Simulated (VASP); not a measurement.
Wanted: the native input for a VASP 6.6.1 run.

```yaml
Task: relaxation of cell and atoms
Functional: PBE
Potentials_or_basis: VASP PAW PBE potentials, release 64 (Hf_pv, N)
Cutoff: 600 eV
k_mesh: 15 × 15 × 15
Occupations: fermi-dirac, width 0.05 eV
Spin: no spin polarisation
Target_pressure: 0.0059 GPa
Dipole_correction: no
Further_INCAR_settings: ALGO = Normal; EDIFF = 1e-06; IBRION = 2; EDIFFG = -0.005; NSW = 60; ISIF = 3
```

The structure of HfN (rocksalt type) lies in POSCAR:

```
HfN
1.0
    0.0000000000      2.2739055545      2.2739055545
    2.2739055545      0.0000000000      2.2739055545
    2.2739055545      2.2739055545      0.0000000000
Hf N
1 1
Direct
    0.0000000000      0.0000000000      0.0000000000
    0.5000000000      0.5000000000      0.5000000000
```

The input as run:

INCAR

```
PREC = Accurate
ENCUT = 600
EDIFF = 1E-6
ISMEAR = -1
SIGMA = 0.05
LREAL = F
LASPH = T
NELM = 60
ALGO = Normal
ISIF = 3
LWAVE = F
LCHARG = F
GGA = PE
IBRION = 2
NSW = 60
EDIFFG = -0.005
PSTRESS = 0.059
```

KPOINTS

```
Automatic mesh
0
Gamma
  15 15 15
```

Potentials or basis: VASP PAW PBE potentials, release 64 (Hf_pv, N).

Run with:

```bash
$ cat potpaw_PBE.64/Hf_pv/POTCAR potpaw_PBE.64/N/POTCAR > POTCAR
$ mpirun -np 1 vasp_std > vasp.out
```

It gave:

```yaml
Relaxed_volume: 11.65 Å³/atom
Relaxed_cell: a = 3.206 Å, b = 3.206 Å, c = 3.206 Å, α = 60.00°, β = 60.00°, γ = 60.00°
Space_group_after_relaxing_to_0.1_Å: Fm-3m (No. 225)
Energy_change_on_relaxing_the_run_minimises_the_enthalpy: -0.8 meV/atom
Ionic_steps: 3
Pressure_after_relaxing: 0.0 GPa
Band_gap_on_the_k_mesh: zero (an odd number of electrons rules out a gap without spin polarisation)
```

Caveat: the cell is relaxed towards a set pressure, so the run minimises the enthalpy, not the energy; spin-orbit coupling is left out, which moves the levels of the heavy elements; an odd number of electrons without spin polarisation forces a metal; a magnetic or distorted state may lie lower.

It took 57 s on 1 thread of Intel(R) Xeon(R) 6975P-C (Granite Rapids) (shared host), peak memory 0.2 GiB.
